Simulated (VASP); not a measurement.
# Fe (P6_3/mmc) in VASP: further runs, part 2 of 3

VASP 6.6.1. Earlier steps stand in the parts before.

## 3. Electric field gradients, PBEsol (volume scaled by 0.94)

File INCAR:

```
ALGO = Normal ; EDIFF = 1E-8
ENCUT = 520 ; GGA = PS
ISIF = 2 ; ISMEAR = -1
LASPH = T ; LCHARG = F
LEFG = T ; LREAL = F
LWAVE = F ; NBANDS = 15
NELM = 80 ; PREC = Accurate
SIGMA = 0.08
```

File KPOINTS:

```
k-points
0
Gamma
  17 17 10
```

File POSCAR:

```
Fe
1.0
    2.3844669570      0.0000000000      0.0000000000
   -1.1922334785      2.0650089592      0.0000000000
    0.0000000000      0.0000000000      3.7635056374
Fe
2
Direct
    0.3333333333      0.6666666667      0.2500000000
    0.6666666667      0.3333333333      0.7500000000
```

Potentials or basis: VASP PAW PBE potentials, release 64 (Fe).

On the command line:

```sh
$ cat potpaw_PBE.64/Fe/POTCAR > POTCAR
$ mpirun -np 1 vasp_std > vasp.out
```

OUTCAR:

```text
EDIFF = 1E-8
   ENCUT = 520
   GGA = PS
   ISIF = 2
   ISMEAR = -1
   LASPH = T
   LREAL = F
   NELM = 80
   PREC = Accurate

 ion  position               nearest neighbor table
   1  0.333  0.667  0.250-   2 2.33   2 2.33   2 2.33   2 2.33   2 2.33   2 2.33
   2  0.667  0.333  0.750-   1 2.33   1 2.33   1 2.33   1 2.33   1 2.33   1 2.33

  LATTYP: Found a hexagonal cell.
 ALAT       =     2.3844669570
 C/A-ratio  =     1.5783425417

  Lattice vectors:

 A1 = (   2.3844669570,   0.0000000000,   0.0000000000)
 A2 = (  -1.1922334785,   2.0650089592,   0.0000000000)
 A3 = (   0.0000000000,   0.0000000000,   3.7635056374)

Analysis of symmetry for initial positions (statically):
=====================================================================
 Subroutine PRICEL returns:
 Original cell was already a primitive cell.

 Routine SETGRP: Setting up the symmetry group for a
 hexagonal supercell.

 Subroutine GETGRP returns: Found 24 space group operations
 (whereof 12 operations were pure point group operations)
 out of a pool of 24 trial point group operations.

The static configuration has the point symmetry D_3d.
 The point group associated with its full space group is D_6h.

Analysis of symmetry for dynamics (positions and initial velocities):
=====================================================================
 Subroutine PRICEL returns:
 Original cell was already a primitive cell.

 Routine SETGRP: Setting up the symmetry group for a
 hexagonal supercell.

 Subroutine GETGRP returns: Found 24 space group operations
 (whereof 12 operations were pure point group operations)
 out of a pool of 24 trial point group operations.
[... 578 lines left out ...]
      6       6.1539      2.00000
      7       6.6066      2.00000
      8       7.3412      1.99770
      9       8.0018      0.36826
     10       8.6148      0.00021
     11       8.9536      0.00000
     12      15.8891      0.00000
     13      18.0004      0.00000
     14      22.2549      0.00000
     15      23.1825      0.00000

 [... further k-points ...]

------------------------ aborting loop because EDIFF is reached ----------------------------------------

  FORCE on cell =-STRESS in cart. coord.  units (eV):
  Direction    XX          YY          ZZ          XY          YZ          ZX
  --------------------------------------------------------------------------------------
  -------------------------------------------------------------------------------------
  Total        2.3460808      2.3460808      2.5496337      0.0000000     -0.0000000      0.0000000
  in kB      202.8372595    202.8372595    220.4360167      0.0000000     -0.0000000      0.0000000
  external PRESSURE =     208.7035119 kB  Pullay stress =       0.0000000 kB

 VOLUME and BASIS-vectors are now :
 -----------------------------------------------------------------------------
  energy-cutoff  :      520.00
  volume of cell :       18.53
      direct lattice vectors                 reciprocal lattice vectors
     2.384466957  0.000000000  0.000000000     0.419380943  0.242129700  0.000000000
    -1.192233478  2.065008959  0.000000000     0.000000000  0.484259400  0.000000000
     0.000000000  0.000000000  3.763505637     0.000000000  0.000000000  0.265709712

 POSITION                                       TOTAL-FORCE (eV/Angst)
 -----------------------------------------------------------------------------------
     -0.00000      1.37667      0.94088         0.000000     -0.000000      0.000000
      1.19223      0.68834      2.82263        -0.000000      0.000000      0.000000
 -----------------------------------------------------------------------------------
    total drift:                                0.000000     -0.000000     -0.000000

  FREE ENERGIE OF THE ION-ELECTRON SYSTEM (eV)
  ---------------------------------------------------
  free  energy   TOTEN  =       -17.8290220316 eV

  energy  without entropy=      -17.7802197301  energy(sigma->0) =      -17.80462088

 Electric field gradients (V/A^2)
---------------------------------------------------------------------
 ion       V_xx      V_yy      V_zz      V_xy      V_xz      V_yz
---------------------------------------------------------------------
   1       4.555     4.556    -9.111     0.001     0.000    -0.000
   2       4.555     4.556    -9.111     0.001    -0.000     0.000
---------------------------------------------------------------------

 Electric field gradients after diagonalization (V/A^2)
 (convention: |V_zz| > |V_xx| > |V_yy|)
----------------------------------------------------------------------
 ion       V_xx      V_yy      V_zz     asymmetry (V_yy - V_xx)/ V_zz
----------------------------------------------------------------------
   1       4.556     4.554    -9.111       0.000
   2       4.556     4.554    -9.111       0.000
----------------------------------------------------------------------

           NMR quadrupolar parameters

 Cq : quadrupolar parameter    Cq=e*Q*V_zz/h
 eta: asymmetry parameters     (V_yy - V_xx)/ V_zz
 Q  : nuclear electric quadrupole moment in mb (millibarn)
----------------------------------------------------------------------
 ion       Cq(MHz)       eta       Q (mb)
----------------------------------------------------------------------
   1      -0.022       0.000       1.000
   2      -0.022       0.000       1.000
----------------------------------------------------------------------
```

Wall time 37 s (1 thread of AMD EPYC 9R14 (Zen 4), shared host); peak memory 0.13 GiB.

Results:

```
Free energy            : -17.8290 eV
Pressure               : 20.9 GPa
Band gap on the k mesh : zero (band 8 reaches 8.84 eV, above the bottom of band 9 at 6.74 eV)
```

Stress tensor (GPa, compression positive):
```
20.28  0.00  0.00
 0.00 20.28  0.00
 0.00  0.00 22.04
```

Levels at points of the mesh, in eV from the Fermi level:
| k point | band 4 | band 5 | band 6 | band 7 | band 8 | band 9 | band 10 | band 11 | band 12 | band 13 |
| --- | --- | --- | --- | --- | --- | --- | --- | --- | --- | --- |
| (0.00, 0.00, 0.00) | -1.92 | -1.75 | -1.37 | -1.37 | -0.98 | -0.98 | 0.57 | 0.82 | 0.82 | 9.79 |
| (0.00, 0.00, 0.50) | -2.36 | -2.05 | -2.05 | -2.05 | -2.05 | 0.37 | 0.37 | 0.37 | 0.37 | 18.35 |

Electric field gradients, principal values (V/Å²):
| atom | least | middle | greatest (by size) |
| --- | --- | --- | --- |
| 1 Fe | 4.554 | 4.556 | -9.111 |
| 2 Fe | 4.554 | 4.556 | -9.111 |

Caveat: without QUAD_EFG the Cq values of the log hold for a quadrupole moment of 1 mb, not for the nuclei; the PAW data sets were made with another functional, which shifts forces and pressure a little; the run has no spin polarisation. Spin polarisation is off, so any magnetic state and its effect on volume and gap are missing.

## 4. Electric field gradients, PBEsol (volume scaled by 0.9405)

File INCAR:

```
  ALGO = Normal
  EDIFF = 1E-8
  ENCUT = 520
  GGA = PS
  ISIF = 2
  ISMEAR = -1
  LASPH = True
  LCHARG = False
  LEFG = True
  LREAL = False
  LWAVE = False
  NBANDS = 15
  NELM = 60
  PREC = Accurate
  SIGMA = 0.08
```

KPOINTS is that of step 3.

File POSCAR:

```
Fe
1.0
    2.3848896599      0.0000000000      0.0000000000
   -1.1924448299      2.0653750307      0.0000000000
    0.0000000000      0.0000000000      3.7641728074
Fe
2
Direct
    0.3333333333      0.6666666667      0.2500000000
    0.6666666667      0.3333333333      0.7500000000
```

Potentials or basis: VASP PAW PBE potentials, release 64 (Fe).

On the command line:

```sh
$ cat potpaw_PBE.64/Fe/POTCAR > POTCAR
$ mpirun -np 1 vasp_std > vasp.out
```

OUTCAR:

```text
EDIFF = 1E-8
   ENCUT = 520
   GGA = PS
   ISIF = 2
   ISMEAR = -1
   LASPH = True
   LREAL = False
   NELM = 60
   PREC = Accurate

 ion  position               nearest neighbor table
   1  0.333  0.667  0.250-   2 2.33   2 2.33   2 2.33   2 2.33   2 2.33   2 2.33
   2  0.667  0.333  0.750-   1 2.33   1 2.33   1 2.33   1 2.33   1 2.33   1 2.33

  LATTYP: Found a hexagonal cell.
 ALAT       =     2.3848896599
 C/A-ratio  =     1.5783425417

  Lattice vectors:

 A1 = (   2.3848896599,   0.0000000000,   0.0000000000)
 A2 = (  -1.1924448299,   2.0653750307,   0.0000000000)
 A3 = (   0.0000000000,   0.0000000000,   3.7641728074)

Analysis of symmetry for initial positions (statically):
=====================================================================
 Subroutine PRICEL returns:
 Original cell was already a primitive cell.

 Routine SETGRP: Setting up the symmetry group for a
 hexagonal supercell.

 Subroutine GETGRP returns: Found 24 space group operations
 (whereof 12 operations were pure point group operations)
 out of a pool of 24 trial point group operations.

The static configuration has the point symmetry D_3d.
 The point group associated with its full space group is D_6h.

Analysis of symmetry for dynamics (positions and initial velocities):
=====================================================================
 Subroutine PRICEL returns:
 Original cell was already a primitive cell.

 Routine SETGRP: Setting up the symmetry group for a
 hexagonal supercell.

 Subroutine GETGRP returns: Found 24 space group operations
 (whereof 12 operations were pure point group operations)
 out of a pool of 24 trial point group operations.

The dynamic configuration has the point symmetry D_3d.
 The point group associated with its full space group is D_6h.

 Subroutine INISYM returns: Found 24 space group operations
 (whereof 12 operations are pure point group operations),
 and found     1 'primitive' translations

----------------------------------------------------------------------------------------

                                     Primitive cell

  volume of cell :      18.5412

  direct lattice vectors                    reciprocal lattice vectors
     2.384889660  0.000000000  0.000000000     0.419306611  0.242086785  0.000000000
    -1.192444830  2.065375031  0.000000000     0.000000000  0.484173569  0.000000000
     0.000000000  0.000000000  3.764172807     0.000000000  0.000000000  0.265662617

  length of vectors
     2.384889660  2.384889660  3.764172807     0.484173569  0.484173569  0.265662617

  position of ions in fractional coordinates (direct lattice)
     0.333333333  0.666666667  0.250000000
     0.666666667  0.333333333  0.750000000

  ion indices of the primitive-cell ions
   primitive index   ion index
                 1           1
                 2           2

----------------------------------------------------------------------------------------

 KPOINTS: k-points

[... 79 lines left out ...]
   NUPDOWN=      -1.0000    fix difference up-down
   EMIN   =  10.00;   EMAX   =-10.00  energy-range for DOS
   EFERMI =   0.00;   METHOD = LEGACY
   ISMEAR =    -1;   SIGMA  =   0.08  broadening in eV -4-tet -1-fermi 0-gaus
   EFERMI_NEDOS =   21; number of points for ismear=-14 and -15
   IALGO  =     38    algorithm
   IMIX   =      4    mixing-type and parameters
     AMIX     =   0.40;   BMIX     =  1.00
     AMIX_MAG =   1.60;   BMIX_MAG =  1.00
  volume/ion in A,a.u.               =       9.27        62.56
  Fermi-wavevector in a.u.,A,eV,Ry     =   1.558604  2.945335 33.051922  2.429248
  Thomas-Fermi vector in A             =   2.662085
   LORBIT       =      0    0 simple, 1 ext, 2 COOP (PROOUT), +10 PAW based schemes
   GGA     = PS    functional components
   LHFCALC =     F    Hartree Fock is set to
   AEXX    =    0.0000 exact exchange contribution
   IVDW    =     0    specifies the selected vdW correction
   LEPSILON=     F    determine dielectric tensor
   LRPA    =     F    only Hartree local field effects (RPA)
 non-spin polarized calculation
  energy-cutoff  :      520.00
  volume of cell :       18.54
 maximum number of plane-waves:       523
 NGX is ok and might be reduce to    18
   NGX =  9   NGY =  9   NGZ = 13

 number of electron      16.0000000 magnetization

 Free energy of the ion-electron system (eV)
  ---------------------------------------------------
  ext. energy  EPLUGINS =         0.00000000
  ---------------------------------------------------
  free energy    TOTEN  =       -17.83029902 eV

  energy without entropy =      -17.78146101  energy(sigma->0) =      -17.80588002

 E-fermi :   7.8760     XC(G=0): -14.5147

 val. band max:        7.8752259350   @ k =   0.2941  -0.0000   0.0000
 cond. band min:       7.8838478140   @ k =   0.1765   0.1176   0.2000
 fundamental gap:      0.0086218789
 Fermi energy:         7.8760492827

 k-point     1 :       0.0000    0.0000    0.0000
  band No.  band energies     occupation
      1      -1.6443      2.00000
      2       2.3077      2.00000
      3       5.9585      2.00000
      4       5.9585      2.00000
      5       6.1248      2.00000
      6       6.5053      2.00000
      7       6.5053      2.00000
      8       6.8935      1.99999
      9       6.8935      1.99999
     10       8.4494      0.00154
     11       8.6942      0.00007
     12       8.6942      0.00007
     13      17.6571      0.00000
     14      30.4967      0.00000
[... 401 lines left out ...]
      2       3.7120      2.00000
      3       4.0685      2.00000
      4       4.2517      2.00000
      5       5.6905      2.00000
      6       6.1485      2.00000
      7       6.6009      2.00000
      8       7.3350      1.99769
      9       7.9951      0.36847
     10       8.6075      0.00021
     11       8.9460      0.00000
     12      15.8783      0.00000
     13      17.9884      0.00000
     14      22.2423      0.00000
     15      23.1687      0.00000

 [... further k-points ...]
[... 5 lines left out ...]
  --------------------------------------------------------------------------------------
  -------------------------------------------------------------------------------------
  Total        2.3221518      2.3221518      2.5246545      0.0000000      0.0000000      0.0000000
  in kB      200.6616668    200.6616668    218.1603226      0.0000000      0.0000000      0.0000000
  external PRESSURE =     206.4945521 kB  Pullay stress =       0.0000000 kB

 VOLUME and BASIS-vectors are now :
 -----------------------------------------------------------------------------
  energy-cutoff  :      520.00
  volume of cell :       18.54
      direct lattice vectors                 reciprocal lattice vectors
     2.384889660  0.000000000  0.000000000     0.419306611  0.242086785  0.000000000
    -1.192444830  2.065375031  0.000000000     0.000000000  0.484173569  0.000000000
     0.000000000  0.000000000  3.764172807     0.000000000  0.000000000  0.265662617

 POSITION                                       TOTAL-FORCE (eV/Angst)
 -----------------------------------------------------------------------------------
     -0.00000      1.37692      0.94104         0.000000      0.000000      0.000000
      1.19244      0.68846      2.82313        -0.000000      0.000000      0.000000
 -----------------------------------------------------------------------------------
    total drift:                                0.000000     -0.000000     -0.000000

  FREE ENERGIE OF THE ION-ELECTRON SYSTEM (eV)
  ---------------------------------------------------
  free  energy   TOTEN  =       -17.8302990215 eV

  energy  without entropy=      -17.7814610117  energy(sigma->0) =      -17.80588002

 Electric field gradients (V/A^2)
---------------------------------------------------------------------
 ion       V_xx      V_yy      V_zz      V_xy      V_xz      V_yz
---------------------------------------------------------------------
   1       4.551     4.552    -9.103     0.001     0.000    -0.000
   2       4.551     4.552    -9.103     0.001    -0.000     0.000
---------------------------------------------------------------------

 Electric field gradients after diagonalization (V/A^2)
 (convention: |V_zz| > |V_xx| > |V_yy|)
----------------------------------------------------------------------
 ion       V_xx      V_yy      V_zz     asymmetry (V_yy - V_xx)/ V_zz
----------------------------------------------------------------------
   1       4.552     4.550    -9.103       0.000
   2       4.552     4.550    -9.103       0.000
----------------------------------------------------------------------

           NMR quadrupolar parameters

 Cq : quadrupolar parameter    Cq=e*Q*V_zz/h
 eta: asymmetry parameters     (V_yy - V_xx)/ V_zz
 Q  : nuclear electric quadrupole moment in mb (millibarn)
----------------------------------------------------------------------
 ion       Cq(MHz)       eta       Q (mb)
----------------------------------------------------------------------
   1      -0.022       0.000       1.000
   2      -0.022       0.000       1.000
----------------------------------------------------------------------
```

OSZICAR:

```text
N       E                     dE             d eps       ncg     rms          rms(c)
DAV:   1     0.743658321840E+02    0.74366E+02   -0.72353E+03  6092   0.146E+03
DAV:   2    -0.191556461297E+02   -0.93521E+02   -0.83375E+02  5940   0.247E+02
DAV:   3    -0.211543234646E+02   -0.19987E+01   -0.19318E+01  7193   0.523E+01
DAV:   4    -0.211662175289E+02   -0.11894E-01   -0.11893E-01  7102   0.344E+00
DAV:   5    -0.211663684407E+02   -0.15091E-03   -0.15091E-03  7263   0.384E-01    0.204E+01
DAV:   6    -0.180096556858E+02    0.31567E+01   -0.11320E+01  6682   0.739E+01    0.156E+00
DAV:   7    -0.178758122327E+02    0.13384E+00   -0.59889E-01  7207   0.150E+01    0.117E+00
DAV:   8    -0.178431170390E+02    0.32695E-01   -0.36305E-03  9060   0.887E-01    0.562E-01
DAV:   9    -0.178302798539E+02    0.12837E-01   -0.23923E-03  8529   0.589E-01    0.603E-02
DAV:  10    -0.178303070212E+02   -0.27167E-04   -0.12394E-04  7632   0.179E-01    0.327E-02
DAV:  11    -0.178302981308E+02    0.88904E-05   -0.67259E-06  8070   0.579E-02    0.419E-03
DAV:  12    -0.178302986942E+02   -0.56339E-06   -0.36520E-07  6766   0.720E-03    0.190E-03
DAV:  13    -0.178302989396E+02   -0.24542E-06   -0.64381E-09  5119   0.149E-03    0.251E-04
DAV:  14    -0.178302990258E+02   -0.86190E-07   -0.17856E-09  3684   0.440E-04    0.608E-05
DAV:  15    -0.178302990215E+02    0.43144E-08   -0.20766E-10  3474   0.172E-04
   1 F= -.17830299E+02 E0= -.17805880E+02  d E =-.488380E-01
```

stdout:

```text
POSCAR found type information on POSCAR Fe
 POSCAR found :  1 types and       2 ions
 scaLAPACK will be used
 -----------------------------------------------------------------------------
|                                                                             |
|                                                                             |
|     You enforced a specific xc type in the INCAR file but a different       |
|     I HOPE YOU KNOW WHAT YOU ARE DOING!                                     |
|                                                                             |
 -----------------------------------------------------------------------------

 LDA part: xc-table for (Slater+PW92), standard interpolation
 POSCAR, INCAR and KPOINTS ok, starting setup
 FFT: planning ... GRIDC
 FFT: planning ... GRID_SOFT
 FFT: planning ... GRID
 WAVECAR not read
 entering main loop
ion   1

ion   2
```

Wall time 34 s (1 thread of AMD EPYC 9R14 (Zen 4), shared host); peak memory 0.13 GiB.

Results:

- Free energy: -17.8303 eV
- Pressure: 20.6 GPa
- Band gap on the k mesh: zero (band 8 reaches 8.84 eV, above the bottom of band 9 at 6.73 eV)

Electric field gradients, principal values (V/Å²):
| atom | least | middle | greatest (by size) |
| --- | --- | --- | --- |
| 1 Fe | 4.550 | 4.552 | -9.103 |
| 2 Fe | 4.550 | 4.552 | -9.103 |

Caveat: without QUAD_EFG the Cq values of the log hold for a quadrupole moment of 1 mb, not for the nuclei; the PAW data sets were made with another functional, which shifts forces and pressure a little; the run has no spin polarisation. Spin polarisation is off, so any magnetic state and its effect on volume and gap are missing.

(Part 2 of 3 ends here.)
